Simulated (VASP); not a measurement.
# GaN (F-43m) in VASP: further runs

Runs on GaN. Level: r2SCAN. Tasks: single point.

Program: VASP 6.6.1. These are calculated values, not measurements. Logs are shortened: lines on timing, memory, paths and dates and some standing lists are left out, and cuts for length are marked.

**1. The cell of the first run**

The structure is cubic, space group F-43m (No. 216). Conventional cell: a = 4.429 Å, b = 4.429 Å, c = 4.429 Å, α = 90.00°, β = 90.00°, γ = 90.00°. Within 2.5 Å of Ga (site symmetry -43m) lie 4 N at 1.92 Å. N (site symmetry -43m) has 4 Ga at 1.92 Å within 2.5 Å.

**2. Single point, r2SCAN**

Contents of POSCAR:

```
GaN
1.0
    3.1319325485      0.0000000000      0.0000000000
    1.5659662743      2.7123331500      0.0000000000
    1.5659662743      0.9041110500      2.5572122176
Ga N
1 1
Direct
    0.0000000000      0.0000000000      0.0000000000
    0.7500000000      0.7500000000      0.7500000000
```

Contents of INCAR.step1:

```
PREC = Accurate
ENCUT = 660
ISMEAR = 0
SIGMA = 0.01
LREAL = F
LASPH = T
NELM = 120
NBANDS = 16
GGA = PE
ALGO = Normal
EDIFF = 1E-5
LWAVE = T
LCHARG = F
GGA_COMPAT = F
```

Contents of INCAR.step2:

```
PREC = Accurate
ENCUT = 660
EDIFF = 1E-6
ISMEAR = 0
SIGMA = 0.01
LREAL = F
LASPH = T
NELM = 120
ALGO = Normal
ISIF = 2
LWAVE = F
LCHARG = T
METAGGA = R2SCAN
LMIXTAU = T
LELF = T
LVHAR = T
NBANDS = 16
ISTART = 1
GGA_COMPAT = F
```

Contents of KPOINTS:

```
regular mesh
0
Gamma
  7 7 7
```

Potentials or basis: VASP PAW PBE potentials, release 64 (Ga_d, N).

Command:

```
$ cat potpaw_PBE.64/Ga_d/POTCAR potpaw_PBE.64/N/POTCAR > POTCAR
$ cp INCAR.step1 INCAR
$ mpirun -np 1 vasp_std > vasp.out
$ cp INCAR.step2 INCAR
$ mpirun -np 1 vasp_std > vasp.out
```

OUTCAR:

```text
PREC = Accurate
   ENCUT = 660
   EDIFF = 1E-6
   ISMEAR = 0
   LREAL = F
   LASPH = T
   NELM = 120
   ISIF = 2
   METAGGA = R2SCAN
   ISTART = 1

 ion  position               nearest neighbor table
   1  0.000  0.000  0.000-   2 1.92   2 1.92   2 1.92   2 1.92
   2  0.750  0.750  0.750-   1 1.92   1 1.92   1 1.92   1 1.92

  LATTYP: Found a face centered cubic cell.
 ALAT       =     4.4292214866

  Lattice vectors:

 A1 = (   3.1319325485,   0.0000000000,   0.0000000000)
 A2 = (   1.5659662743,   2.7123331500,   0.0000000000)
 A3 = (   1.5659662743,   0.9041110500,   2.5572122176)

Analysis of symmetry for initial positions (statically):
=====================================================================
 Subroutine PRICEL returns:
 Original cell was already a primitive cell.

 Routine SETGRP: Setting up the symmetry group for a
 face centered cubic supercell.

 Subroutine GETGRP returns: Found 24 space group operations
 (whereof 24 operations were pure point group operations)
 out of a pool of 48 trial point group operations.

The static configuration has the point symmetry T_d .

Analysis of symmetry for dynamics (positions and initial velocities):
=====================================================================
 Subroutine PRICEL returns:
 Original cell was already a primitive cell.

 Routine SETGRP: Setting up the symmetry group for a
 face centered cubic supercell.

 Subroutine GETGRP returns: Found 24 space group operations
 (whereof 24 operations were pure point group operations)
 out of a pool of 48 trial point group operations.

The dynamic configuration has the point symmetry T_d .

 Subroutine INISYM returns: Found 24 space group operations
 (whereof 24 operations are pure point group operations),
 and found     1 'primitive' translations

----------------------------------------------------------------------------------------

                                     Primitive cell

  volume of cell :      21.7231

  direct lattice vectors                    reciprocal lattice vectors
     3.131932549  0.000000000  0.000000000     0.319291678 -0.184343136 -0.130350282
     1.565966274  2.712333150  0.000000000     0.000000000  0.368686273 -0.130350282
     1.565966274  0.904111050  2.557212218     0.000000000  0.000000000  0.391050846

  length of vectors
     3.131932549  3.131932549  3.131932549     0.391050846  0.391050846  0.391050846

  position of ions in fractional coordinates (direct lattice)
     0.000000000  0.000000000  0.000000000
     0.750000000  0.750000000  0.750000000

  ion indices of the primitive-cell ions
   primitive index   ion index
                 1           1
                 2           2

----------------------------------------------------------------------------------------

 KPOINTS: regular mesh

Automatic generation of k-mesh.
 Grid dimensions read from file:
 generate k-points for:    7    7    7

 Generating k-lattice:

  Cartesian coordinates                     Fractional coordinates (reciprocal lattice)
     0.045613097 -0.026334734 -0.018621469     0.142857143  0.000000000  0.000000000
     0.000000000  0.052669468 -0.018621469     0.000000000  0.142857143  0.000000000
     0.000000000  0.000000000  0.055864407     0.000000000  0.000000000  0.142857143

  Length of vectors
     0.055864407  0.055864407  0.055864407

  Shift w.r.t. Gamma in fractional coordinates (k-lattice)
     0.000000000  0.000000000  0.000000000

 Subroutine IBZKPT returns following result:
 ===========================================

 Found     20 irreducible k-points:

 Following reciprocal coordinates:
            Coordinates               Weight
  0.000000  0.000000  0.000000      1.000000
  0.142857 -0.000000 -0.000000      8.000000
  0.285714 -0.000000  0.000000      8.000000
  0.428571 -0.000000 -0.000000      8.000000
  0.142857  0.142857 -0.000000      6.000000
  0.285714  0.142857  0.000000     24.000000
[... 12 lines left out ...]
 -0.428571  0.428571  0.142857     24.000000
 -0.285714  0.428571  0.142857     24.000000
   k-points           NKPTS =     20   k-points in BZ     NKDIM =     20   number of bands    NBANDS=     16
   number of dos      NEDOS =    301   number of ions     NIONS =      2
   total plane-waves  NPLWV =  21952
   dimension x,y,z NGX =    28 NGY =   28 NGZ =   28
   dimension x,y,z NGXF=    56 NGYF=   56 NGZF=   56
   ions per type =               1   1
   NGX,Y,Z   is equivalent  to a cutoff of  14.86, 14.86, 14.86 a.u.
   NGXF,Y,Z  is equivalent  to a cutoff of  29.73, 29.73, 29.73 a.u.
 SYSTEM =  unknown system
   PREC   = accura    normal or accurate (medium, high low for compatibility)
   ISTART =      1    job   : 0-new  1-cont  2-samecut
   ICHARG =      0    charge: 1-file 2-atom 10-const
   ISPIN  =      1    spin polarized calculation?
   LNONCOLLINEAR =      F non collinear calculations
   LSORBIT =      F    spin-orbit coupling
   LASPH  =      T    aspherical Exc in radial PAW
   ENCUT  =  660.0 eV  48.51 Ry    6.96 a.u.   6.56  6.56  6.56*2*pi/ulx,y,z
   NELM   =    120;   NELMIN=  2; NELMDL=  0     # of ELM steps
   EDIFF  = 0.1E-05   stopping-criterion for ELM
   LREAL  =      F    real-space projection
   EDIFFG = 0.1E-04   stopping-criterion for IOM
   NSW    =      0    number of steps for IOM
   IBRION =     -1    ionic relax: 0-MD 1-quasi-New 2-CG
   NFREE  =      0    steps in history (QN), initial steepest desc. (CG)
   ISIF   =      2    stress and relaxation
   ISYM   =      2    0-nonsym 1-usesym 2-fastsym
   POTIM  = 0.5000    time-step for ionic-motion
   TEBEG  =    0.0;   TEEND  =   0.0 temperature during run
   PSTRESS=    0.0 pullay stress
   NELECT =      18.0000    total number of electrons
   NUPDOWN=      -1.0000    fix difference up-down
   EMIN   =  10.00;   EMAX   =-10.00  energy-range for DOS
   EFERMI =   0.00;   METHOD = LEGACY
   ISMEAR =     0;   SIGMA  =   0.01  broadening in eV -4-tet -1-fermi 0-gaus
   EFERMI_NEDOS =   21; number of points for ismear=-14 and -15
   IALGO  =     38    algorithm
   IMIX   =      4    mixing-type and parameters
     AMIX     =   0.40;   BMIX     =  1.00
     AMIX_MAG =   1.60;   BMIX_MAG =  1.00
  volume/ion in A,a.u.               =      10.86        73.30
  Fermi-wavevector in a.u.,A,eV,Ry     =   1.537653  2.905742 32.169288  2.364376
  Thomas-Fermi vector in A             =   2.644131
   LORBIT       =      0    0 simple, 1 ext, 2 COOP (PROOUT), +10 PAW based schemes
   METAGGA = R2SCAN    functional components
   LHFCALC =     F    Hartree Fock is set to
   AEXX    =    0.0000 exact exchange contribution
   IVDW    =     0    specifies the selected vdW correction
   LEPSILON=     F    determine dielectric tensor
   LRPA    =     F    only Hartree local field effects (RPA)
 non-spin polarized calculation
 Gauss-broadening in eV      SIGMA  =   0.01
  energy-cutoff  :      660.00
  volume of cell :       21.72
 maximum number of plane-waves:       869
 NGX is ok and might be reduce to    28

 number of electron      17.9999999 magnetization

 Free energy of the ion-electron system (eV)
  ---------------------------------------------------
  ext. energy  EPLUGINS =         0.00000000
  ---------------------------------------------------
  free energy    TOTEN  =       -21.85688357 eV

  energy without entropy =      -21.85688357  energy(sigma->0) =      -21.85688357

 E-fermi :   5.7436     XC(G=0): -12.9447

 val. band max:        5.6011988357   @ k =   0.0000   0.0000   0.0000
 cond. band min:       8.0685604825   @ k =   0.0000   0.0000   0.0000
 fundamental gap:      2.4673616468
 Fermi energy:         5.7435552536

 k-point     1 :       0.0000    0.0000    0.0000
  band No.  band energies     occupation
      1     -11.5952      2.00000
      2      -8.2836      2.00000
      3      -8.2835      2.00000
      4      -8.2835      2.00000
      5      -7.8723      2.00000
      6      -7.8723      2.00000
[... 8 lines left out ...]
     15      25.7480      0.00000
     16      25.7481      0.00000

 k-point     2 :       0.1429   -0.0000   -0.0000
  band No.  band energies     occupation
      1     -11.3548      2.00000
      2      -8.2518      2.00000
      3      -8.2518      2.00000
      4      -8.1990      2.00000
      5      -7.8743      2.00000
      6      -7.8743      2.00000
[... 8 lines left out ...]
     15      23.7844      0.00000
     16      23.9211      0.00000

 k-point     3 :       0.2857   -0.0000    0.0000
  band No.  band energies     occupation
      1     -10.8375      2.00000
      2      -8.1963      2.00000
      3      -8.1962      2.00000
      4      -7.8609      2.00000
      5      -7.8609      2.00000
      6      -7.7822      2.00000
[... 8 lines left out ...]
     15      23.9318      0.00000
     16      23.9318      0.00000

 k-point     4 :       0.4286   -0.0000   -0.0000
  band No.  band energies     occupation
      1     -10.4967      2.00000
      2      -8.1727      2.00000
      3      -8.1727      2.00000
      4      -7.8267      2.00000
      5      -7.8267      2.00000
      6      -6.9414      2.00000
[... 8 lines left out ...]
     15      26.2737      0.00000
     16      26.2737      0.00000

 k-point     5 :       0.1429    0.1429   -0.0000
  band No.  band energies     occupation
      1     -11.2763      2.00000
      2      -8.2213      2.00000
      3      -8.2213      2.00000
      4      -8.2138      2.00000
      5      -7.8921      2.00000
      6      -7.8551      2.00000
[... 8 lines left out ...]
     15      27.2616      0.00000
     16      27.2617      0.00000

 k-point     6 :       0.2857    0.1429    0.0000
  band No.  band energies     occupation
      1     -10.8567      2.00000
      2      -8.1869      2.00000
      3      -8.1566      2.00000
      4      -8.0108      2.00000
      5      -7.8366      2.00000
      6      -7.7910      2.00000
[... 8 lines left out ...]
     15      26.0754      0.00000
     16      26.3514      0.00000

 k-point     7 :       0.4286    0.1429    0.0000
  band No.  band energies     occupation
      1     -10.4829      2.00000
      2      -8.1645      2.00000
      3      -8.1230      2.00000
      4      -7.9165      2.00000
      5      -7.8156      2.00000
      6      -7.0646      2.00000
[... 8 lines left out ...]
     15      25.7497      0.00000
     16      27.5248      0.00000

 k-point     8 :      -0.4286    0.1429    0.0000
  band No.  band energies     occupation
      1     -10.3922      2.00000
      2      -8.1628      2.00000
      3      -8.1241      2.00000
      4      -7.8631      2.00000
      5      -7.8330      2.00000
      6      -6.6085      2.00000
[... 8 lines left out ...]
     15      26.1156      0.00000
     16      26.3626      0.00000

 k-point     9 :      -0.2857    0.1429   -0.0000
  band No.  band energies     occupation
      1     -10.5867      2.00000
      2      -8.1672      2.00000
      3      -8.1511      2.00000
      4      -7.8826      2.00000
      5      -7.8749      2.00000
      6      -7.3366      2.00000
[... 8 lines left out ...]
     15      24.2297      0.00000
     16      26.8349      0.00000
[... 96 lines left out ...]
 k-point    15 :       0.4286    0.4286    0.0000
  band No.  band energies     occupation
      1     -10.2440      2.00000
      2      -8.1542      2.00000
      3      -7.9331      2.00000
      4      -7.9330      2.00000
      5      -7.7852      2.00000
      6      -6.6062      2.00000
[... 8 lines left out ...]
     15      29.5473      0.00000
     16      30.8829      0.00000

 k-point    16 :      -0.4286    0.4286    0.0000
  band No.  band energies     occupation
      1     -10.2080      2.00000
      2      -8.1442      2.00000
      3      -7.9448      2.00000
      4      -7.9315      2.00000
      5      -7.7981      2.00000
      6      -6.2460      2.00000
[... 8 lines left out ...]
     15      30.0365      0.00000
     16      30.2033      0.00000

 k-point    17 :       0.4286    0.2857    0.1429
  band No.  band energies     occupation
      1     -10.5258      2.00000
      2      -8.1324      2.00000
      3      -8.1111      2.00000
      4      -7.9748      2.00000
      5      -7.8337      2.00000
      6      -7.3036      2.00000
[... 8 lines left out ...]
     15      26.7947      0.00000
     16      29.3587      0.00000

 k-point    18 :      -0.4286    0.2857    0.1429
  band No.  band energies     occupation
      1     -10.3199      2.00000
      2      -8.1353      2.00000
      3      -8.0686      2.00000
      4      -7.9207      2.00000
      5      -7.8375      2.00000
      6      -6.5152      2.00000
[... 8 lines left out ...]
     15      26.1110      0.00000
     16      29.1749      0.00000

 k-point    19 :      -0.4286    0.4286    0.1429
  band No.  band energies     occupation
      1     -10.2395      2.00000
      2      -8.1143      2.00000
      3      -8.0284      2.00000
      4      -7.9182      2.00000
      5      -7.8149      2.00000
      6      -6.3501      2.00000
[... 8 lines left out ...]
     15      28.3630      0.00000
     16      30.5303      0.00000

 k-point    20 :      -0.2857    0.4286    0.1429
  band No.  band energies     occupation
      1     -10.2248      2.00000
      2      -8.1130      2.00000
      3      -8.0375      2.00000
      4      -7.8975      2.00000
      5      -7.8522      2.00000
      6      -6.1011      2.00000
[... 8 lines left out ...]
     15      26.3468      0.00000
     16      31.1550      0.00000

------------------------ aborting loop because EDIFF is reached ----------------------------------------

  FORCE on cell =-STRESS in cart. coord.  units (eV):
  Direction    XX          YY          ZZ          XY          YZ          ZX
  --------------------------------------------------------------------------------------
  -------------------------------------------------------------------------------------
  Total        1.5449353      1.5449353      1.5449353      0.0000000      0.0000000      0.0000000
  in kB      113.9458950    113.9458950    113.9458950      0.0000000      0.0000000      0.0000000
  external PRESSURE =     113.9458950 kB  Pullay stress =       0.0000000 kB

 VOLUME and BASIS-vectors are now :
 -----------------------------------------------------------------------------
  energy-cutoff  :      660.00
  volume of cell :       21.72
      direct lattice vectors                 reciprocal lattice vectors
     3.131932549  0.000000000  0.000000000     0.319291678 -0.184343136 -0.130350282
     1.565966274  2.712333150  0.000000000     0.000000000  0.368686273 -0.130350282
     1.565966274  0.904111050  2.557212218     0.000000000  0.000000000  0.391050846

 POSITION                                       TOTAL-FORCE (eV/Angst)
 -----------------------------------------------------------------------------------
      0.00000      0.00000      0.00000        -0.000000     -0.000000     -0.000000
      4.69790      2.71233      1.91791         0.000000      0.000000      0.000000
 -----------------------------------------------------------------------------------
    total drift:                                0.000003      0.000002      0.000001

  FREE ENERGIE OF THE ION-ELECTRON SYSTEM (eV)
  ---------------------------------------------------
  free  energy   TOTEN  =       -21.8568835685 eV

  energy  without entropy=      -21.8568835685  energy(sigma->0) =      -21.85688357
```

It took 34 s on 1 thread of Intel Xeon 8481C, shared host; peak memory 0.17 GiB.

Results:

```yaml
Free_energy: -21.8569 eV
Pressure: 11.4 GPa
Band_gap_on_the_k_mesh: 2.47 eV
```

Caveat: the cell stands under pressure; the PAW data sets were made with another functional, which shifts forces and pressure a little.

**3. Single point, r2SCAN**

This run uses another cell than the first one, of 11.10 Å³/atom.

Contents of POSCAR:

```
GaN
1.0
    3.1548547230      0.0000000000      0.0000000000
    1.5774273615      2.7321843354      0.0000000000
    1.5774273615      0.9107281118      2.5759280947
Ga N
1 1
Direct
    0.0000000000      0.0000000000      0.0000000000
    0.7500000000      0.7500000000      0.7500000000
```

Contents of INCAR.step1:

```
  ALGO = Normal
  EDIFF = 1E-5
  ENCUT = 660
  GGA = PE
  GGA_COMPAT = F
  ISMEAR = 0
  LASPH = T
  LCHARG = F
  LREAL = F
  LWAVE = T
  NBANDS = 16
  NELM = 120
  PREC = Accurate
  SIGMA = 0.01
```

Contents of INCAR.step2:

```
  ALGO = Normal
  EDIFF = 1E-6
  ENCUT = 660
  GGA_COMPAT = F
  ISIF = 2
  ISMEAR = 0
  ISTART = 1
  LASPH = T
  LCHARG = F
  LMIXTAU = T
  LREAL = F
  LWAVE = F
  METAGGA = R2SCAN
  NBANDS = 16
  NELM = 120
  PREC = Accurate
  SIGMA = 0.01
```

Contents of KPOINTS:

```
k-points
0
Gamma
  7 7 7
```

Potentials or basis: VASP PAW PBE potentials, release 64 (Ga_d, N).

Command:

```
$ cat potpaw_PBE.64/Ga_d/POTCAR potpaw_PBE.64/N/POTCAR > POTCAR
$ cp INCAR.step1 INCAR
$ mpirun -np 1 vasp_std > vasp.out
$ cp INCAR.step2 INCAR
$ mpirun -np 1 vasp_std > vasp.out
```

Run time: 46 s. Hardware: 1 thread of Intel Xeon 8481C, shared host; peak memory 0.17 GiB.

It converged, with:

```
Free energy            : -21.8835 eV
Pressure               : 6.4 GPa
Band gap on the k mesh : 2.32 eV
```

Levels at points of the mesh, in eV from the valence-band top:
| k point | band 5 | band 6 | band 7 | band 8 | band 9 | band 10 | band 11 | band 12 | band 13 | band 14 |
| --- | --- | --- | --- | --- | --- | --- | --- | --- | --- | --- |
| (0.00, 0.00, 0.00) | -13.47 | -13.47 | 0.00 | 0.00 | 0.00 | 2.32 | 11.20 | 11.20 | 11.20 | 18.98 |

Caveat: the cell stands under pressure; the PAW data sets were made with another functional, which shifts forces and pressure a little.

(Continued in part 2 of 2.)
